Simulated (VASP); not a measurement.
Input of a VASP 6.6.1 run:

File INCAR:

```
PREC = Accurate
ENCUT = 520
EDIFF = 1E-6
ISMEAR = 0
SIGMA = 0.04
LREAL = F
LASPH = T
NELM = 120
ALGO = Normal
ISIF = 2
LWAVE = F
LCHARG = T
LDIPOL = T
IDIPOL = 3
DIPOL = 0.5 0.5 0.522
GGA = CA
LELF = T
LVHAR = T
LVACPOTAV = T
NBANDS = 43
GGA_COMPAT = F
NELMDL = -8
```

Contents of KPOINTS:

```
Automatic mesh
0
Gamma
  12 12 1
```

The input POSCAR:

```
Zr2WCSe2O2
1.0
    3.2537080388      0.0000000000      0.0000000000
   -1.6268540194      2.8177938181      0.0000000000
    0.0000000000      0.0000000000     25.9600000000
Se W O Zr C
2 1 2 2 1
Direct
    0.6666666667      0.3333333333      0.2970965487
    0.6666666667      0.3333333333      0.4251247670
    0.3333333333      0.6666666667      0.3611402153
    0.3333333333      0.6666666667      0.5301536738
    0.6666666667      0.3333333333      0.7059418372
    0.6666666667      0.3333333333      0.5647266333
    0.3333333333      0.6666666667      0.6711949502
    0.0000000000      0.0000000000      0.6179649801
```

Potentials or basis: VASP PAW LDA potentials, release 64 (Se, W_sv, O, Zr_sv, C).

Command:

```bash
$ cat potpaw_LDA.64/Se/POTCAR potpaw_LDA.64/W_sv/POTCAR potpaw_LDA.64/O/POTCAR potpaw_LDA.64/Zr_sv/POTCAR potpaw_LDA.64/C/POTCAR > POTCAR
$ mpirun -np 1 vasp_std > vasp.out
```

(1) What does it give for the band gap on the k mesh?

(2) Estimate the largest force.

## Answers

(1) 0.92 eV (least direct gap 1.72 eV).

(2) 0.105 eV/Å.

Caveat: spin-orbit coupling is left out, which moves the levels of the heavy elements.

The LDA single point behind this (8 atoms in its input) needed 4.9 min of wall time on one MPI rank of Intel Xeon 6975P-C (Granite Rapids). The host was shared, so the time is rough.
